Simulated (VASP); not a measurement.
A run of VASP 6.6.1 is set up as follows.

Contents of INCAR:

```
PREC = Accurate ; ENCUT = 520
EDIFF = 1E-6 ; ISMEAR = 0
SIGMA = 0.05 ; LREAL = False
LASPH = True ; NELM = 60
ALGO = Normal ; ISIF = 2
LWAVE = False ; LCHARG = False
LDIPOL = True ; IDIPOL = 3
DIPOL = 0.5 0.5 0.500 ; GGA = PE
IVDW = 12 ; NBANDS = 18
```

File KPOINTS:

```
regular mesh
0
Gamma
  36 36 1
```

Contents of POSCAR:

```
PtS2
1.0
    3.5419787294      0.0000000000      0.0000000000
   -1.7709893647      3.0674435593      0.0000000000
    0.0000000000      0.0000000000     20.4832324857
S Pt
2 1
Direct
    0.6666666667      0.3333333333      0.4393837743
    0.3333333333      0.6666666667      0.5606162257
    0.0000000000      0.0000000000      0.5000000251
```

Potentials or basis: VASP PAW PBE potentials, release 64 (S, Pt).

Command:

```sh
$ cat potpaw_PBE.64/S/POTCAR potpaw_PBE.64/Pt/POTCAR > POTCAR
$ mpirun -np 1 vasp_std > vasp.out
```

**Question.** Predict the dispersion energy per atom.

**Answer.** -0.276 eV.

**Question.** Estimate the band gap on the k mesh.

**Answer.** 1.82 eV (least direct gap 1.92 eV).

**Question.** What does it give for the largest force?

**Answer.** 0.041 eV/Å.

Forces on the atoms (eV/Å):
```
S    0.000  0.000  0.041
S    0.000  0.000 -0.041
Pt   0.000  0.000  0.000
```

Caveat: spin-orbit coupling is left out, which moves the levels of the heavy elements.

Time and hardware: the PBE+D3(BJ) single point behind this (3 atoms in its input) needed 4.7 min on one MPI rank of Intel Xeon 6975P-C (Granite Rapids). The host was shared with other jobs, which can slow a run.
